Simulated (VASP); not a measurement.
# BaBCl3 (P-4m2) in VASP: a series of runs

Runs on BaBCl3. Level: PBE. Tasks: single point, relaxation of cell and atoms.

All numbers are computed with VASP 6.6.1; they aren't measurements. Logs are shortened: lines on timing, memory, paths and dates and some standing lists are left out, and cuts for length are marked.

### 1 The cell of the first run

The structure is tetragonal, space group P-4m2 (No. 115). The conventional cell has a = 4.138 Å, b = 4.138 Å, c = 11.823 Å, α = 90.00°, β = 90.00°, γ = 90.00°. Ba (site symmetry -4m2) has 4 Cl at 2.85 Å within 3.8 Å. B (site symmetry -4m2) has 4 Cl at 2.93 Å within 3.9 Å. Within 3.8 Å of Cl (site symmetry 2mm) lie 2 Ba at 2.85 Å. Within 3.9 Å of Cl (site symmetry -4m2) lie 4 B at 2.93 Å.

The cell was generated, and may not be a known phase.

### 2 Single point, PBE

File INCAR:

```
PREC = Accurate
ENCUT = 520
EDIFF = 1E-6
ISMEAR = 0
SIGMA = 0.02
LREAL = F
LASPH = T
NELM = 60
ALGO = Normal
ISIF = 2
LWAVE = F
LCHARG = F
GGA = PE
NBANDS = 25
```

File KPOINTS:

```
Automatic mesh
0
Gamma
  8 8 4
```

File POSCAR:

```
BaBCl3
1.0
    4.1379647913      0.0000000000      0.0000000000
    0.0000000000      4.1379647913      0.0000000000
    0.0000000000      0.0000000000     11.8227307741
Ba B Cl
1 1 3
Direct
    0.0000000000      0.0000000000      0.0000000000
    0.0000000000      0.0000000000      0.5000000000
    0.0000000000      0.5000000000      0.1662800661
    0.5000000000      0.0000000000      0.8337199339
    0.5000000000      0.5000000000      0.5000000000
```

Potentials or basis: VASP PAW PBE potentials, release 64 (Ba_sv, B, Cl).

Command:

```
cat potpaw_PBE.64/Ba_sv/POTCAR potpaw_PBE.64/B/POTCAR potpaw_PBE.64/Cl/POTCAR > POTCAR
mpirun -np 1 vasp_std > vasp.out
```

OUTCAR:

```text
PREC = Accurate
   ENCUT = 520
   EDIFF = 1E-6
   ISMEAR = 0
   LREAL = F
   LASPH = T
   NELM = 60
   ISIF = 2
   GGA = PE

 ion  position               nearest neighbor table
   1  0.000  0.000  0.000-   3 2.85   4 2.85   3 2.85   4 2.85
   2  0.000  0.000  0.500-
   3  0.000  0.500  0.166-   1 2.85   1 2.85
   4  0.500  0.000  0.834-   1 2.85   1 2.85
   5  0.500  0.500  0.500-

  LATTYP: Found a simple tetragonal cell.
 ALAT       =     4.1379647913
 C/A-ratio  =     2.8571366288

  Lattice vectors:

 A1 = (   4.1379647913,   0.0000000000,   0.0000000000)
 A2 = (   0.0000000000,   4.1379647913,   0.0000000000)
 A3 = (   0.0000000000,   0.0000000000,  11.8227307741)

Analysis of symmetry for initial positions (statically):
=====================================================================
 Subroutine PRICEL returns:
 Original cell was already a primitive cell.

 Routine SETGRP: Setting up the symmetry group for a
 simple tetragonal supercell.

 Subroutine GETGRP returns: Found  8 space group operations
 (whereof  8 operations were pure point group operations)
 out of a pool of 16 trial point group operations.

The static configuration has the point symmetry D_2d.

Analysis of symmetry for dynamics (positions and initial velocities):
=====================================================================
 Subroutine PRICEL returns:
 Original cell was already a primitive cell.

 Routine SETGRP: Setting up the symmetry group for a
 simple tetragonal supercell.

 Subroutine GETGRP returns: Found  8 space group operations
 (whereof  8 operations were pure point group operations)
 out of a pool of 16 trial point group operations.

The dynamic configuration has the point symmetry D_2d.

 Subroutine INISYM returns: Found  8 space group operations
 (whereof  8 operations are pure point group operations),
 and found     1 'primitive' translations

----------------------------------------------------------------------------------------

                                     Primitive cell

  volume of cell :     202.4377

  direct lattice vectors                    reciprocal lattice vectors
     4.137964791  0.000000000  0.000000000     0.241664695  0.000000000  0.000000000
     0.000000000  4.137964791  0.000000000     0.000000000  0.241664695  0.000000000
     0.000000000  0.000000000 11.822730774     0.000000000  0.000000000  0.084582828

  length of vectors
     4.137964791  4.137964791 11.822730774     0.241664695  0.241664695  0.084582828

  position of ions in fractional coordinates (direct lattice)
     0.000000000  0.000000000  0.000000000
     0.000000000  0.000000000  0.500000000
     0.000000000  0.500000000  0.166280066
     0.500000000  0.000000000  0.833719934
     0.500000000  0.500000000  0.500000000

  ion indices of the primitive-cell ions
   primitive index   ion index
                 1           1
                 2           2
                 3           3
                 4           4
                 5           5

----------------------------------------------------------------------------------------

 KPOINTS: Automatic mesh

Automatic generation of k-mesh.
 Grid dimensions read from file:
 generate k-points for:    8    8    4

 Generating k-lattice:

  Cartesian coordinates                     Fractional coordinates (reciprocal lattice)
     0.030208087  0.000000000  0.000000000     0.125000000  0.000000000  0.000000000
     0.000000000  0.030208087  0.000000000     0.000000000  0.125000000  0.000000000
     0.000000000  0.000000000  0.021145707     0.000000000  0.000000000  0.250000000

  Length of vectors
     0.030208087  0.030208087  0.021145707

  Shift w.r.t. Gamma in fractional coordinates (k-lattice)
     0.000000000  0.000000000  0.000000000

 Subroutine IBZKPT returns following result:
 ===========================================

 Found     45 irreducible k-points:

 Following reciprocal coordinates:
            Coordinates               Weight
  0.000000  0.000000  0.000000      1.000000
  0.125000  0.000000  0.000000      4.000000
  0.250000  0.000000  0.000000      4.000000
  0.375000  0.000000  0.000000      4.000000
  0.500000  0.000000  0.000000      2.000000
  0.125000  0.125000  0.000000      4.000000
[... 16 lines left out ...]
  0.375000  0.125000  0.250000     16.000000
  0.500000  0.125000  0.250000      8.000000
 [... further k-points ...]
   k-points           NKPTS =     45   k-points in BZ     NKDIM =     45   number of bands    NBANDS=     25
   number of dos      NEDOS =    301   number of ions     NIONS =      5
   total plane-waves  NPLWV =  92160
   dimension x,y,z NGX =    32 NGY =   32 NGZ =   90
   dimension x,y,z NGXF=    64 NGYF=   64 NGZF=  180
   ions per type =               1   1   3
   NGX,Y,Z   is equivalent  to a cutoff of  12.86, 12.86, 12.66 a.u.
   NGXF,Y,Z  is equivalent  to a cutoff of  25.71, 25.71, 25.31 a.u.
 SYSTEM =  unknown system
   PREC   = accura    normal or accurate (medium, high low for compatibility)
   ISTART =      0    job   : 0-new  1-cont  2-samecut
   ICHARG =      2    charge: 1-file 2-atom 10-const
   ISPIN  =      1    spin polarized calculation?
   LNONCOLLINEAR =      F non collinear calculations
   LSORBIT =      F    spin-orbit coupling
   LASPH  =      T    aspherical Exc in radial PAW
   ENCUT  =  520.0 eV  38.22 Ry    6.18 a.u.   7.69  7.69 21.98*2*pi/ulx,y,z
   NELM   =     60;   NELMIN=  2; NELMDL= -5     # of ELM steps
   EDIFF  = 0.1E-05   stopping-criterion for ELM
   LREAL  =      F    real-space projection
   EDIFFG = 0.1E-04   stopping-criterion for IOM
   NSW    =      0    number of steps for IOM
   IBRION =     -1    ionic relax: 0-MD 1-quasi-New 2-CG
   NFREE  =      0    steps in history (QN), initial steepest desc. (CG)
   ISIF   =      2    stress and relaxation
   ISYM   =      2    0-nonsym 1-usesym 2-fastsym
   POTIM  = 0.5000    time-step for ionic-motion
   TEBEG  =    0.0;   TEEND  =   0.0 temperature during run
   PSTRESS=    0.0 pullay stress
   NELECT =      34.0000    total number of electrons
   NUPDOWN=      -1.0000    fix difference up-down
   EMIN   =  10.00;   EMAX   =-10.00  energy-range for DOS
   EFERMI =   0.00;   METHOD = LEGACY
   ISMEAR =     0;   SIGMA  =   0.02  broadening in eV -4-tet -1-fermi 0-gaus
   EFERMI_NEDOS =   21; number of points for ismear=-14 and -15
   IALGO  =     38    algorithm
   IMIX   =      4    mixing-type and parameters
     AMIX     =   0.40;   BMIX     =  1.00
     AMIX_MAG =   1.60;   BMIX_MAG =  1.00
  volume/ion in A,a.u.               =      40.49       273.22
  Fermi-wavevector in a.u.,A,eV,Ry     =   0.903242  1.706879 11.100254  0.815846
  Thomas-Fermi vector in A             =   2.026543
   LORBIT       =      0    0 simple, 1 ext, 2 COOP (PROOUT), +10 PAW based schemes
   GGA     = PE    functional components
   LHFCALC =     F    Hartree Fock is set to
   AEXX    =    0.0000 exact exchange contribution
   IVDW    =     0    specifies the selected vdW correction
   LEPSILON=     F    determine dielectric tensor
   LRPA    =     F    only Hartree local field effects (RPA)
 non-spin polarized calculation
 Gauss-broadening in eV      SIGMA  =   0.02
  energy-cutoff  :      520.00
  volume of cell :      202.44
 maximum number of plane-waves:      5484
 NGX is ok and might be reduce to    32

 number of electron      34.0000000 magnetization

 Free energy of the ion-electron system (eV)
  ---------------------------------------------------
  ext. energy  EPLUGINS =         0.00000000
  ---------------------------------------------------
  free energy    TOTEN  =       -16.27186381 eV

  energy without entropy =      -16.27186381  energy(sigma->0) =      -16.27186381

 E-fermi :  -1.1235     XC(G=0):  -6.5500

 val. band max:       -1.2448865177   @ k =   0.5000   0.0000   0.0000
 cond. band min:       0.5815451486   @ k =   0.5000   0.0000   0.5000
 fundamental gap:      1.8264316662
 Fermi energy:        -1.1235196127

 k-point     1 :       0.0000    0.0000    0.0000
  band No.  band energies     occupation
      1     -28.3089      2.00000
      2     -15.9829      2.00000
      3     -15.3084      2.00000
      4     -14.3304      2.00000
      5     -13.4629      2.00000
      6     -13.4629      2.00000
[... 17 lines left out ...]
     24       4.7156      0.00000
     25       5.0929      0.00000

 k-point     2 :       0.1250    0.0000    0.0000
  band No.  band energies     occupation
      1     -28.3024      2.00000
      2     -15.9635      2.00000
      3     -15.3503      2.00000
      4     -14.3145      2.00000
      5     -13.4856      2.00000
      6     -13.4555      2.00000
[... 17 lines left out ...]
     24       4.4173      0.00000
     25       4.9294      0.00000

 k-point     3 :       0.2500    0.0000    0.0000
  band No.  band energies     occupation
      1     -28.2866      2.00000
      2     -15.9150      2.00000
      3     -15.4613      2.00000
      4     -14.2755      2.00000
      5     -13.4920      2.00000
      6     -13.4375      2.00000
[... 17 lines left out ...]
     24       3.8931      0.00000
     25       4.8872      0.00000

 k-point     4 :       0.3750    0.0000    0.0000
  band No.  band energies     occupation
      1     -28.2706      2.00000
      2     -15.8621      2.00000
      3     -15.5852      2.00000
      4     -14.2355      2.00000
      5     -13.4193      2.00000
      6     -13.4151      2.00000
[... 17 lines left out ...]
     24       4.3385      0.00000
     25       4.8445      0.00000
[... 477 lines left out ...]
 k-point    22 :       0.2500    0.1250    0.2500
  band No.  band energies     occupation
      1     -28.2801      2.00000
      2     -15.8995      2.00000
      3     -15.4869      2.00000
      4     -14.2612      2.00000
      5     -13.5675      2.00000
      6     -13.3969      2.00000
[... 17 lines left out ...]
     24       4.0505      0.00000
     25       4.8587      0.00000

 k-point    23 :       0.3750    0.1250    0.2500
  band No.  band energies     occupation
      1     -28.2642      2.00000
      2     -15.8505      2.00000
      3     -15.6005      2.00000
      4     -14.2224      2.00000
      5     -13.5321      2.00000
      6     -13.3565      2.00000
[... 17 lines left out ...]
     24       4.5588      0.00000
     25       4.8973      0.00000

 k-point    24 :       0.5000    0.1250    0.2500
  band No.  band energies     occupation
      1     -28.2575      2.00000
      2     -15.8272      2.00000
      3     -15.6526      2.00000
      4     -14.2060      2.00000
      5     -13.4961      2.00000
      6     -13.3200      2.00000
[... 17 lines left out ...]
     24       4.6912      0.00000
     25       4.9025      0.00000

 [... further k-points ...]

------------------------ aborting loop because EDIFF is reached ----------------------------------------

  FORCE on cell =-STRESS in cart. coord.  units (eV):
  Direction    XX          YY          ZZ          XY          YZ          ZX
  --------------------------------------------------------------------------------------
  -------------------------------------------------------------------------------------
  Total        0.3431548      0.3431548      0.4915652      0.0000000      0.0000000      0.0000000
  in kB        2.7158716      2.7158716      3.8904548      0.0000000      0.0000000      0.0000000
  external PRESSURE =       3.1073993 kB  Pullay stress =       0.0000000 kB

 VOLUME and BASIS-vectors are now :
 -----------------------------------------------------------------------------
  energy-cutoff  :      520.00
  volume of cell :      202.44
      direct lattice vectors                 reciprocal lattice vectors
     4.137964791  0.000000000  0.000000000     0.241664695  0.000000000  0.000000000
     0.000000000  4.137964791  0.000000000     0.000000000  0.241664695  0.000000000
     0.000000000  0.000000000 11.822730774     0.000000000  0.000000000  0.084582828

 POSITION                                       TOTAL-FORCE (eV/Angst)
 -----------------------------------------------------------------------------------
      0.00000      0.00000      0.00000        -0.000000     -0.000000      0.000000
      0.00000      0.00000      5.91137         0.000000     -0.000000      0.000000
      0.00000      2.06898      1.96588        -0.000000     -0.000000      0.130548
      2.06898      0.00000      9.85685        -0.000000     -0.000000     -0.130548
      2.06898      2.06898      5.91137        -0.000000      0.000000      0.000000
 -----------------------------------------------------------------------------------
    total drift:                                0.000000      0.000000     -0.000000

  FREE ENERGIE OF THE ION-ELECTRON SYSTEM (eV)
  ---------------------------------------------------
  free  energy   TOTEN  =       -16.2718638086 eV

  energy  without entropy=      -16.2718638086  energy(sigma->0) =      -16.27186381
```

Run time: 2.6 min. Hardware: 1 thread of Intel Xeon Platinum 8175M at 2.50GHz (Skylake/Cascade Lake), shared host; peak memory 0.43 GiB.

What came out:

| Property | Result |
| --- | --- |
| Free energy | -16.2719 eV |
| Pressure | 0.3 GPa |
| Largest force | 0.131 eV/Å |
| Band gap on the k mesh | 1.83 eV |

Forces on the atoms (eV/Å):
```
Ba   0.000  0.000  0.000
B    0.000  0.000  0.000
Cl   0.000  0.000  0.131
Cl   0.000  0.000 -0.131
Cl   0.000  0.000  0.000
```

Caveat: spin-orbit coupling is left out, which moves the levels of the heavy elements. A k mesh can miss the band edges.

### 3 Relaxation of cell and atoms, PBE

This run uses another cell than the first one, of 38.21 Å³/atom.

File INCAR:

```
SYSTEM = BaBCl3
  PREC = Accurate
  ENCUT = 600
  EDIFF = 1E-6
  ISMEAR = 0
  SIGMA = 0.02
  LREAL = .FALSE.
  LASPH = .TRUE.
  NELM = 80
  ALGO = Normal
  ISIF = 3
  LWAVE = .FALSE.
  LCHARG = .FALSE.
  GGA = PE
  IBRION = 2
  NSW = 100
  EDIFFG = -0.01
```

File KPOINTS:

```
regular mesh
0
G
  8 8 4
  0 0 0
```

File POSCAR:

```
BaBCl3
1.0
    4.1560216906      0.0000000000      0.0000000000
    0.0000000000      4.1560216906      0.0000000000
    0.0000000000      0.0000000000     11.0609388172
Ba B Cl
1 1 3
Direct
    0.0000000000      0.0000000000      0.0000000000
    0.0000000000      0.0000000000      0.5000000000
    0.0000000000      0.5000000000      0.1767392122
    0.5000000000      0.0000000000      0.8232607878
    0.5000000000      0.5000000000      0.5000000000
```

Potentials or basis: VASP PAW PBE potentials, release 64 (Ba_sv, B, Cl).

Command:

```
cat potpaw_PBE.64/Ba_sv/POTCAR potpaw_PBE.64/B/POTCAR potpaw_PBE.64/Cl/POTCAR > POTCAR
mpirun -np 1 vasp_std > vasp.out
```

OUTCAR:

```text
SYSTEM = BaBCl3
   PREC = Accurate
   ENCUT = 600
   EDIFF = 1E-6
   ISMEAR = 0
   LREAL = .FALSE.
   LASPH = .TRUE.
   NELM = 80
   ISIF = 3
   GGA = PE
   IBRION = 2
   NSW = 100
   EDIFFG = -0.01

 ion  position               nearest neighbor table
   1  0.000  0.000  0.000-   3 2.85   4 2.85   3 2.85   4 2.85
   2  0.000  0.000  0.500-
   3  0.000  0.500  0.177-   1 2.85   1 2.85
   4  0.500  0.000  0.823-   1 2.85   1 2.85
   5  0.500  0.500  0.500-

  LATTYP: Found a simple tetragonal cell.
 ALAT       =     4.1560216906
 C/A-ratio  =     2.6614247087

  Lattice vectors:

 A1 = (   4.1560216906,   0.0000000000,   0.0000000000)
 A2 = (   0.0000000000,   4.1560216906,   0.0000000000)
 A3 = (   0.0000000000,   0.0000000000,  11.0609388172)

[... 383 lines left out ...]
  ext. energy  EPLUGINS =         0.00000000
  ---------------------------------------------------
  free energy    TOTEN  =       -16.27534318 eV

  energy without entropy =      -16.27534318  energy(sigma->0) =      -16.27534318

 E-fermi :  -1.1642     XC(G=0):  -6.5158

 val. band max:       -1.3396608090   @ k =   0.5000   0.0000   0.0000
 cond. band min:       0.5112730674   @ k =   0.5000   0.0000   0.5000
 fundamental gap:      1.8509338763
 Fermi energy:        -1.1641559087

 k-point     1 :       0.0000    0.0000    0.0000
  band No.  band energies     occupation
      1     -28.3900      2.00000
      2     -15.9685      2.00000
      3     -15.3223      2.00000
      4     -14.3190      2.00000
      5     -13.5496      2.00000
      6     -13.5496      2.00000
[... 565 lines left out ...]
     20       1.3140      0.00000
     21       2.2760      0.00000

 [... further k-points ...]

------------------------ aborting loop because EDIFF is reached ----------------------------------------

  FORCE on cell =-STRESS in cart. coord.  units (eV):
  Direction    XX          YY          ZZ          XY          YZ          ZX
  --------------------------------------------------------------------------------------
  -------------------------------------------------------------------------------------
  Total       -0.0405534     -0.0405534      0.0347581      0.0000000      0.0000000      0.0000000
  in kB       -0.3172047     -0.3172047      0.2718742      0.0000000      0.0000000      0.0000000
  external PRESSURE =      -0.1208451 kB  Pullay stress =       0.0000000 kB
[... 20 lines left out ...]
  FREE ENERGIE OF THE ION-ELECTRON SYSTEM (eV)
  ---------------------------------------------------
  free  energy   TOTEN  =       -16.2753431823 eV

  energy  without entropy=      -16.2753431823  energy(sigma->0) =      -16.27534318

 reached required accuracy - stopping structural energy minimisation
```

CONTCAR:

```text
BaBCl3
   1.00000000000000
     4.1722029967753675    0.0000000000000000    0.0000000000000000
    -0.0000000000000000    4.1722029967753675   -0.0000000000000000
     0.0000000000000000    0.0000000000000000   11.7670433103433858
  Ba              B               Cl
     1     1     3
Direct
     0.0000000000000000    0.0000000000000000    0.0000000000000000
     1.0000000000000000    0.0000000000000000    0.5000000000000000
     0.0000000000000000    0.5000000000000000    0.1676280017740802
     0.5000000000000000    1.0000000000000000    0.8323719982259198
     0.5000000000000000    0.5000000000000000    0.5000000000000000

  0.00000000E+00  0.00000000E+00  0.00000000E+00
  0.00000000E+00  0.00000000E+00  0.00000000E+00
  0.00000000E+00  0.00000000E+00  0.00000000E+00
  0.00000000E+00  0.00000000E+00  0.00000000E+00
  0.00000000E+00  0.00000000E+00  0.00000000E+00
```

Wall time 13 min (1 thread of Intel Xeon 6975P-C (Granite Rapids), shared host); peak memory 0.51 GiB.

Results:

```yaml
Free_energy: -16.2753 eV
Relaxed_volume: 40.97 Å³/atom
Relaxed_cell: a = 4.172 Å, b = 4.172 Å, c = 11.767 Å, α = 90.00°, β = 90.00°, γ = 90.00°
Space_group_after_relaxing_to_0.1_Å: P-4m2 (No. 115)
Energy_gained_by_relaxing: 1.9 meV/atom
Ionic_steps: 14
Pressure_after_relaxing: 0.0 GPa
Largest_force_after_relaxing: 0.007 eV/Å
Band_gap_on_the_k_mesh: 1.85 eV
```

Forces in eV/Å, atoms in the order of the input:
```
Ba   0.000  0.000  0.000
B    0.000  0.000  0.000
Cl   0.000  0.000  0.007
Cl   0.000  0.000 -0.007
Cl   0.000  0.000  0.000
```

The path:
```tsv
step	energy change (eV)	largest force (eV/Å)	pressure (GPa)	volume (Å³)
1	0.0000	0.1372	0.39	191.05
2	-0.0049	0.0159	0.03	193.65
3	-0.0049	0.0256	0.00	193.84
4	-0.0051	0.0267	0.00	193.89
5	-0.0055	0.0293	0.01	194.03
6	-0.0061	0.0320	0.02	194.31
7	-0.0064	0.0399	0.05	194.85
8	-0.0065	0.0359	0.04	194.69
9	-0.0067	0.0346	0.04	195.06
10	-0.0075	0.0238	0.05	196.16
11	-0.0085	0.0007	0.06	198.37
12	-0.0090	0.0456	0.09	202.82
13	-0.0093	0.0239	0.03	203.93
14	-0.0093	0.0072	-0.01	204.83
```

Final structure:
```
Ba B Cl
1.0
     4.17220    0.00000    0.00000
     0.00000    4.17220    0.00000
     0.00000    0.00000   11.76704
Ba B Cl
1 1 3
Cartesian
  0.0000 0.0000 0.0000
  4.1722 0.0000 5.8835
  0.0000 2.0861 1.9725
  2.0861 4.1722 9.7946
  2.0861 2.0861 5.8835
```

Caveat: spin-orbit coupling is left out, which moves the levels of the heavy elements. A k mesh can miss the band edges.
